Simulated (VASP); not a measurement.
Crystal: TePb.

```
Te Pb
1.0
     0.00000    3.23100    3.23100
     3.23100    0.00000    3.23100
     3.23100    3.23100    0.00000
Te Pb
1 1
Direct
  0.47294 0.47257 0.52070
  0.99432 0.97986 0.95172
```

| Quantity | Value |
| --- | --- |
| Program | VASP 6.6.1 |
| Task | relaxation of the atoms |
| Functional | PBEsol |
| Potentials or basis | VASP PAW PBE potentials, release 64 (Te, Pb_d) |
| Cutoff | 520 eV |
| k mesh | 6 × 6 × 6 |
| Occupations | fermi-dirac, width 0.05 eV |
| Spin | no spin polarisation |

At the start: pressure 0.4 GPa; volume 33.73 Å³/atom.

How do energy, volume and symmetry change on relaxing?

Over 4 steps the energy falls by 12.3 meV/atom at a fixed cell; space group Cm (No. 8, to 0.1 Å) before, Fm-3m (No. 225, to 0.1 Å).

The path:
| step | energy change (eV) | largest force (eV/Å) | pressure (GPa) |
| --- | --- | --- | --- |
| 1 | 0.0000 | 0.2819 | 0.41 |
| 2 | -0.0068 | 0.2225 | 0.22 |
| 3 | -0.0192 | 0.0927 | -0.14 |
| 4 | -0.0246 | 0.0062 | -0.39 |

Final structure:
```cif
data_structure
_symmetry_space_group_name_H-M 'P 1'
_symmetry_Int_Tables_number 1
_cell_length_a 4.5693
_cell_length_b 4.5693
_cell_length_c 4.5693
_cell_angle_alpha 60.000
_cell_angle_beta 60.000
_cell_angle_gamma 60.000
_cell_volume 67.46
loop_
_atom_site_label
_atom_site_type_symbol
_atom_site_fract_x
_atom_site_fract_y
_atom_site_fract_z
_atom_site_occupancy
Te1 Te 0.48416 0.47328 0.48669 1
Pb1 Pb 0.98311 0.97915 0.98574 1
```

Caveat: the PAW data sets were made with another functional, which shifts forces and pressure a little.

Time and hardware: the PBEsol relaxation behind this (2 atoms in its input) took 6.4 min (wall time) on one MPI rank of Intel Xeon Platinum 8259CL (Skylake/Cascade Lake). Command: `mpirun -np 1 vasp_std > vasp.out`. The host was shared, so the time is rough.
